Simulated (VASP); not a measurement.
# SiO2 (P1) in VASP: further runs

Runs on SiO2. Level: PBEsol. Tasks: single point.

Everything below comes from runs of VASP 6.6.1. Logs are shortened: lines on timing, memory, paths and dates and some standing lists are left out, and cuts for length are marked.

## Step 1: The cell of the first run

The typed cell holds 24 atoms: a = 6.072 Å, b = 6.072 Å, c = 5.494 Å, α = 90.00°, β = 90.00°, γ = 90.00°.

## Step 2: Single point, PBEsol

The input, INCAR:

```
SYSTEM = SiO2
PREC     = Accurate       ! precision mode
ENCUT    = 520            ! plane-wave cutoff, eV
EDIFF    = 1E-6           ! SCF threshold, eV
ISMEAR   = -1             ! smearing method
SIGMA    = 0.24           ! smearing width, eV
LREAL    = Auto         
LASPH    = .True.         ! aspherical terms in the spheres
NELM     = 60             ! most SCF steps
ALGO     = Normal         ! electronic algorithm
ISIF     = 2              ! what is computed and relaxed
LWAVE    = .False.        ! write WAVECAR
LCHARG   = .False.        ! write CHGCAR
GGA      = PS             ! functional
NBANDS   = 82             ! bands
```

The input, KPOINTS:

```
regular mesh
0
Gamma
  2 2 2
  0 0 0
```

The input, POSCAR:

```
SiO2
1.0
   -4.2935630000     -4.2935630000      0.0000000000
    4.2935630000     -4.2935630000      0.0000000000
    0.0000000000      0.0000000000      5.4944140000
Si O
8 16
Direct
    0.5130820253      0.4750483456     -0.0307403119
   -0.0274014845      0.4791242146      0.2484341369
    0.4886035211      0.4968018403      0.4833272484
    0.0053568563      0.5139321352      0.7555855820
   -0.0016885743     -0.0100266376      0.0086451440
    0.4477516692     -0.0377192555      0.2833241179
    0.0014090861     -0.0097704401      0.4799965929
    0.5231319536     -0.0483281601      0.7536199493
    0.2031413071      0.5250184986     -0.0267544455
   -0.0145100934      0.1965966262      0.2584261033
    0.7779785693      0.4804867193      0.0163074716
    0.0404792011      0.7727847478      0.2391519824
    0.1725373542      0.4764574317      0.4808702075
    0.0046464906      0.2005909777      0.7261920926
    0.8089668185      0.4991309083      0.5021463617
   -0.0423890368      0.7889717701      0.7475592484
    0.7095272621     -0.0034470206     -0.0191649191
    0.4893255322      0.6877388314      0.2681996661
    0.3036871708     -0.0212410998     -0.0172720876
    0.4831069208      0.3114313217      0.2546768409
    0.6953548836      0.0095375333      0.4910077763
    0.5034629747      0.6605120270      0.7362386598
    0.3075417782     -0.0200183391      0.5232041124
    0.5130005080      0.2884317757      0.7715654481
```

Potentials or basis: VASP PAW PBE potentials, release 64 (Si, O).

Launch:

```sh
cat potpaw_PBE.64/Si/POTCAR potpaw_PBE.64/O/POTCAR > POTCAR
mpirun -np 1 vasp_std > vasp.out
```

OUTCAR:

```text
SYSTEM = SiO2
   PREC = Accurate
   ENCUT = 520
   EDIFF = 1E-6
   ISMEAR = -1
   LREAL = Auto
   LASPH = .True.
   NELM = 60
   ISIF = 2
   GGA = PS

 ion  position               nearest neighbor table
   1  0.513  0.475  0.969-  24 1.57  11 1.63  22 1.71  20 1.87   9 1.91  18 2.09   3 2.68   3 2.83
                             8 3.13
   2  0.973  0.479  0.248-  15 1.72  10 1.72  11 1.74  13 1.76  12 1.83   9 2.08   4 2.72   4 2.80

   3  0.489  0.497  0.483-  18 1.66  20 1.69  22 1.71  13 1.92  15 1.95  24 2.03   1 2.68   1 2.83
                             6 3.04   8 3.14
   4  0.005  0.514  0.756-  16 1.70   9 1.70  13 1.83  15 1.84  14 1.91  11 2.00   2 2.72   2 2.80
[... 11 lines left out ...]
  11  0.778  0.480  0.016-   1 1.63   2 1.74   4 2.00
  12  0.040  0.773  0.239-   2 1.83   5 1.85   7 1.88
  13  0.173  0.476  0.481-   2 1.76   4 1.83   3 1.92
  14  0.005  0.201  0.726-   7 1.86   4 1.91   5 2.01
[... 8 lines left out ...]
  23  0.308  0.980  0.523-   6 1.57   8 1.83   7 1.87
  24  0.513  0.288  0.772-   1 1.57   3 2.03   8 2.05

  LATTYP: Found a simple tetragonal cell.
 ALAT       =     6.0720150255
 C/A-ratio  =     0.9048749018

  Lattice vectors:

 A1 = (  -4.2935630000,  -4.2935630000,   0.0000000000)
 A2 = (   4.2935630000,  -4.2935630000,   0.0000000000)
 A3 = (   0.0000000000,   0.0000000000,   5.4944140000)

Analysis of symmetry for initial positions (statically):
=====================================================================
 Subroutine PRICEL returns:
 Original cell was already a primitive cell.

 Routine SETGRP: Setting up the symmetry group for a
 simple tetragonal supercell.

 Subroutine GETGRP returns: Found  1 space group operations
 (whereof  1 operations were pure point group operations)
 out of a pool of 16 trial point group operations.

The static configuration has the point symmetry C_1 .

Analysis of symmetry for dynamics (positions and initial velocities):
=====================================================================
 Subroutine PRICEL returns:
 Original cell was already a primitive cell.

 Routine SETGRP: Setting up the symmetry group for a
 simple tetragonal supercell.

 Subroutine GETGRP returns: Found  1 space group operations
 (whereof  1 operations were pure point group operations)
 out of a pool of 16 trial point group operations.

The dynamic configuration has the point symmetry C_1 .

 Subroutine INISYM returns: Found  1 space group operations
 (whereof  1 operations are pure point group operations),
 and found     1 'primitive' translations
[... 127 lines left out ...]
   NFREE  =      0    steps in history (QN), initial steepest desc. (CG)
   ISIF   =      2    stress and relaxation
   ISYM   =      2    0-nonsym 1-usesym 2-fastsym
   POTIM  = 0.5000    time-step for ionic-motion
   TEBEG  =    0.0;   TEEND  =   0.0 temperature during run
   PSTRESS=    0.0 pullay stress
   NELECT =     128.0000    total number of electrons
   NUPDOWN=      -1.0000    fix difference up-down
   EMIN   =  10.00;   EMAX   =-10.00  energy-range for DOS
   EFERMI =   0.00;   METHOD = LEGACY
   ISMEAR =    -1;   SIGMA  =   0.24  broadening in eV -4-tet -1-fermi 0-gaus
   EFERMI_NEDOS =   21; number of points for ismear=-14 and -15
   IALGO  =     38    algorithm
   IMIX   =      4    mixing-type and parameters
     AMIX     =   0.40;   BMIX     =  1.00
     AMIX_MAG =   1.60;   BMIX_MAG =  1.00
  volume/ion in A,a.u.               =       8.44        56.96
  Fermi-wavevector in a.u.,A,eV,Ry     =   1.404804  2.654695 26.850756  1.973475
  Thomas-Fermi vector in A             =   2.527329
   LORBIT       =      0    0 simple, 1 ext, 2 COOP (PROOUT), +10 PAW based schemes
   GGA     = PS    functional components
   LHFCALC =     F    Hartree Fock is set to
   AEXX    =    0.0000 exact exchange contribution
   IVDW    =     0    specifies the selected vdW correction
   LEPSILON=     F    determine dielectric tensor
   LRPA    =     F    only Hartree local field effects (RPA)
 non-spin polarized calculation
  energy-cutoff  :      520.00
  volume of cell :      202.58
 maximum number of plane-waves:      5478
 NGX is ok and might be reduce to    48
   NGX = 23   NGY = 23   NGZ = 21

 number of electron     128.0000006 magnetization

 Free energy of the ion-electron system (eV)
  ---------------------------------------------------
  ext. energy  EPLUGINS =         0.00000000
  ---------------------------------------------------
  free energy    TOTEN  =      -187.98337470 eV

  energy without entropy =     -187.98056130  energy(sigma->0) =     -187.98196800

 E-fermi :   9.0422     XC(G=0): -12.0934

 val. band max:        7.3677021424   @ k =   0.0000   0.0000   0.0000
 cond. band min:      10.4618134096   @ k =   0.0000   0.0000   0.0000
 fundamental gap:      3.0941112672
 Fermi energy:         9.0421508966

 k-point     1 :       0.0000    0.0000    0.0000
  band No.  band energies     occupation
      1     -15.0975      2.00000
      2     -13.8631      2.00000
      3     -13.7312      2.00000
      4     -12.7415      2.00000
      5     -12.5025      2.00000
      6     -12.4454      2.00000
[... 621 lines left out ...]
     75      15.9638      0.00000
     76      16.0925      0.00000
 [bands above 76 left out]

------------------------ aborting loop because EDIFF is reached ----------------------------------------

  FORCE on cell =-STRESS in cart. coord.  units (eV):
  Direction    XX          YY          ZZ          XY          YZ          ZX
  --------------------------------------------------------------------------------------
  -------------------------------------------------------------------------------------
  Total       -8.3128312    -13.9622159     -7.7964025     -2.6422352      2.7187277      5.2907957
  in kB      -65.7464771   -110.4276616    -61.6620242    -20.8975319     21.5025136     41.8450909
  external PRESSURE =     -79.2787209 kB  Pullay stress =       0.0000000 kB

 VOLUME and BASIS-vectors are now :
 -----------------------------------------------------------------------------
  energy-cutoff  :      520.00
  volume of cell :      202.58
      direct lattice vectors                 reciprocal lattice vectors
    -4.293563000 -4.293563000  0.000000000    -0.116453398 -0.116453398  0.000000000
     4.293563000 -4.293563000  0.000000000     0.116453398 -0.116453398  0.000000000
     0.000000000  0.000000000  5.494414000     0.000000000  0.000000000  0.182003031

 POSITION                                       TOTAL-FORCE (eV/Angst)
 -----------------------------------------------------------------------------------
     -0.16330     -4.24260      5.32551         2.292108      3.017343      4.526628
     -2.11876     -6.23306      1.36500        -0.221745     -2.087674      1.407979
      0.03520     -4.23090      2.65560        -2.329996      2.426241      0.964365
      2.18360     -2.22960      4.15150        -1.993789      2.018294     -2.986035
     -0.03580     -8.53683      0.04750         0.660211      0.410713     -3.828692
      2.20916     -6.05406      1.55670        -2.249315     -5.050689     -5.302798
[... 16 lines left out ...]
      2.88716     -5.52806      2.87470         1.999962      1.818722      1.481600
     -0.96420     -3.44100      4.23930        -0.683537      2.269374     -4.473345
 -----------------------------------------------------------------------------------
    total drift:                                0.009881      0.005493     -0.008586

  FREE ENERGIE OF THE ION-ELECTRON SYSTEM (eV)
  ---------------------------------------------------
  free  energy   TOTEN  =      -187.9833746977 eV

  energy  without entropy=     -187.9805612978  energy(sigma->0) =     -187.98196800
```

Run time: 3 min. Hardware: 1 thread of Intel Xeon Platinum 8488C (Sapphire Rapids), shared host; peak memory 0.33 GiB.

What came out:

```
Free energy            : -187.9834 eV
Pressure               : -7.9 GPa
Largest force          : 7.661 eV/Å
Band gap on the k mesh : 3.09 eV, direct
```

Forces in eV/Å, atoms in the order of the input:
```
Si   2.292  3.017  4.527
Si  -0.222 -2.088  1.408
Si  -2.330  2.426  0.964
Si  -1.994  2.018 -2.986
Si   0.660  0.411 -3.829
Si  -2.249 -5.051 -5.303
Si   1.792  1.079  4.103
Si   2.040 -2.850  0.952
O   -0.165  2.532  1.025
O   -3.727  1.831 -2.340
O   -2.780 -4.466 -0.231
O    4.938 -1.751  0.718
O   -0.784 -2.839  1.648
O   -1.672  1.604  2.209
O    1.604  1.638 -0.606
O    0.088 -3.083 -0.383
O   -0.152  1.586  1.757
O    0.898 -1.214 -1.903
O   -0.400 -0.234  2.235
O   -1.144  1.338 -1.145
O   -0.224  2.494 -0.105
O    2.215 -2.486  0.278
O    2.000  1.819  1.482
O   -0.684  2.269 -4.473
```

Levels at points of the mesh, in eV from the valence-band top:
```tsv
k point	band 62	band 63	band 64	band 65	band 66	band 67
(0.00, 0.00, 0.00)	-0.89	-0.54	0.00	3.09	4.42	4.84
(0.50, 0.00, 0.00)	-1.19	-0.81	-0.46	4.06	4.55	5.47
(0.00, 0.50, 0.00)	-1.09	-0.73	-0.41	4.16	4.92	4.95
(0.50, 0.50, 0.00)	-1.07	-0.66	-0.45	4.59	5.12	5.74
(0.00, 0.00, 0.50)	-0.83	-0.78	-0.37	4.52	4.79	5.23
(0.50, 0.00, 0.50)	-0.75	-0.72	-0.40	4.77	5.01	5.78
(0.00, 0.50, 0.50)	-0.83	-0.73	-0.28	4.81	4.97	5.59
(0.50, 0.50, 0.50)	-1.08	-0.83	-0.53	5.34	5.68	6.05
```

Caveat: the k points lie up to 0.57 Å⁻¹ apart; the PAW data sets were made with another functional, which shifts forces and pressure a little.

## Step 3: Single point, PBEsol

The input, INCAR:

```
SYSTEM = SiO2
  PREC = Accurate
  ENCUT = 520
  EDIFF = 1E-7
  ISMEAR = -1
  SIGMA = 0.24
  LREAL = Auto
  LASPH = .True.
  NELM = 60
  ALGO = Normal
  ISIF = 2
  LWAVE = .False.
  LCHARG = .False.
  GGA = PS
  NBANDS = 82
```

The input, KPOINTS:

```
Automatic mesh
0
Gamma
  2 2 2
  0 0 0
```

The input, POSCAR:

```
SiO2
1.0
   -4.2935630000     -4.2935630000      0.0000000000
    4.2935630000     -4.2935630000      0.0000000000
    0.0000000000      0.0000000000      5.4944140000
Si O
8 16
Direct
    0.4840385479      0.4582091843      0.0065703094
   -0.0204725073      0.4834912170      0.2549498454
    0.4863210345      0.4761430076      0.5119927257
    0.0026434921      0.4348719234      0.7452114093
   -0.0427733330     -0.0380919064     -0.0127766128
    0.4869149469     -0.0054034377      0.2483613357
   -0.0119248279     -0.0247114110      0.4819076247
    0.4837590598     -0.0214157799      0.7628475029
    0.1998922573      0.4630769363      0.0065885097
   -0.0273199671      0.1936620005      0.2571156815
    0.8305805691      0.4652895509      0.0030576509
   -0.0569690022      0.7895307464      0.2402986015
    0.1913329326      0.5242033248      0.5352345127
   -0.0077441510      0.1528683753      0.7473772453
    0.8157444062      0.4840152573      0.5125387348
    0.0167227079      0.7831723909      0.7112314434
    0.6916050842     -0.0025037481      0.0205299419
    0.5071661927      0.6216165921      0.2445028715
    0.3279677042     -0.0552338466      0.0181275019
    0.5115797765      0.2712665448      0.2180942317
    0.6827080446     -0.0382549412      0.4708600408
    0.5494620668      0.6906734570      0.7586250326
    0.3072972261     -0.0207752862      0.4499660928
    0.5022984407      0.2648732533      0.7006934679
```

Potentials or basis: VASP PAW PBE potentials, release 64 (Si, O).

Launch:

```sh
cat potpaw_PBE.64/Si/POTCAR potpaw_PBE.64/O/POTCAR > POTCAR
mpirun -np 1 vasp_std > vasp.out
```

OUTCAR:

```text
SYSTEM = SiO2
   PREC = Accurate
   ENCUT = 520
   EDIFF = 1E-7
   ISMEAR = -1
   LREAL = Auto
   LASPH = .True.
   NELM = 60
   ISIF = 2
   GGA = PS

 ion  position               nearest neighbor table
   1  0.484  0.458  0.007-  20 1.63  18 1.65   9 1.73  22 2.00  24 2.05  11 2.10   3 2.72   3 2.78
                             6 3.11
   2  0.980  0.483  0.255-  11 1.66  15 1.73  10 1.76  12 1.87   9 1.92  13 2.02   4 2.71   4 2.82

   3  0.486  0.476  0.512-  24 1.65  18 1.72  13 1.82  22 1.92  15 2.00  20 2.04   1 2.72   1 2.78
[... 13 lines left out ...]
  11  0.831  0.465  0.003-   2 1.66   4 1.77   1 2.10
  12  0.943  0.790  0.240-   5 1.74   7 1.76   2 1.87
[... 870 lines left out ...]
  Total        6.5342300     -2.0923826    -10.8230144     -0.9059337     -0.3436959      2.2123742
  in kB       51.6794573    -16.5487284    -85.5996056     -7.1650621     -2.7183028     17.4977463
  external PRESSURE =     -16.8229589 kB  Pullay stress =       0.0000000 kB

 VOLUME and BASIS-vectors are now :
 -----------------------------------------------------------------------------
  energy-cutoff  :      520.00
  volume of cell :      202.58
      direct lattice vectors                 reciprocal lattice vectors
    -4.293563000 -4.293563000  0.000000000    -0.116453398 -0.116453398  0.000000000
     4.293563000 -4.293563000  0.000000000     0.116453398 -0.116453398  0.000000000
     0.000000000  0.000000000  5.494414000     0.000000000  0.000000000  0.182003031

 POSITION                                       TOTAL-FORCE (eV/Angst)
 -----------------------------------------------------------------------------------
     -0.11090     -4.04560      0.03610         0.747613     -2.412972     -0.990574
     -2.12976     -6.28156      1.40080        -0.797123     -0.769617      0.369294
     -0.04370     -4.13240      2.81310         0.982722     -2.791440     -2.535301
      1.85580     -1.87850      4.09450         2.560739     -1.754655      2.085170
      0.02010     -8.23993      5.42421        -1.684085     -0.957255     -0.627604
      2.17976     -6.36096      1.36460        -3.770376     -3.156051     -0.541137
[... 16 lines left out ...]
      2.88496     -5.52376      2.47230         2.796108      3.601270      5.636130
     -1.01940     -3.29390      3.84990         0.923903      0.052952      3.858552
 -----------------------------------------------------------------------------------
    total drift:                                0.004077      0.001728      0.000241

  FREE ENERGIE OF THE ION-ELECTRON SYSTEM (eV)
  ---------------------------------------------------
  free  energy   TOTEN  =      -187.1949410334 eV

  energy  without entropy=     -187.1930424120  energy(sigma->0) =     -187.19399172
```

stdout:

```text
POSCAR found type information on POSCAR SiO
 POSCAR found :  2 types and      24 ions
 scaLAPACK will be used
 -----------------------------------------------------------------------------
|                                                                             |
|                                                                             |
|     You enforced a specific xc type in the INCAR file but a different       |
|     I HOPE YOU KNOW WHAT YOU ARE DOING!                                     |
|                                                                             |
 -----------------------------------------------------------------------------

 LDA part: xc-table for (Slater+PW92), standard interpolation
 POSCAR, INCAR and KPOINTS ok, starting setup
 FFT: planning ... GRIDC
 FFT: planning ... GRID_SOFT
 FFT: planning ... GRID
 WAVECAR not read
 entering main loop
```

Wall time 3.2 min (1 thread of Intel Xeon Platinum 8488C (Sapphire Rapids), shared host); peak memory 0.33 GiB.

Results:

```
Free energy            : -187.1949 eV
Pressure               : -1.7 GPa
Largest force          : 7.249 eV/Å
Band gap on the k mesh : 3.32 eV, direct
```

Forces in eV/Å, atoms in the order of the input:
```
Si   0.748 -2.413 -0.991
Si  -0.797 -0.770  0.369
Si   0.983 -2.791 -2.535
Si   2.561 -1.755  2.085
Si  -1.684 -0.957 -0.628
Si  -3.770 -3.156 -0.541
Si   0.467  0.595 -0.250
Si  -2.943 -0.153 -2.595
O    0.397  0.192 -1.276
O   -3.289  0.647  0.494
O    1.778  1.455 -2.849
O   -3.085 -1.741 -0.815
O   -4.065  0.910 -2.838
O    0.078 -1.042 -0.461
O   -0.168  1.583 -0.274
O    2.773 -0.330  4.082
O    0.441  1.282 -3.680
O    2.651 -2.408  1.781
O    3.314  2.141 -3.408
O   -0.266  1.630  2.444
O    0.649 -0.746  2.735
O   -0.494  4.172 -0.344
O    2.796  3.601  5.636
O    0.924  0.053  3.859
```

Caveat: the k points lie up to 0.57 Å⁻¹ apart; the PAW data sets were made with another functional, which shifts forces and pressure a little.

[end of part 1 of 3]
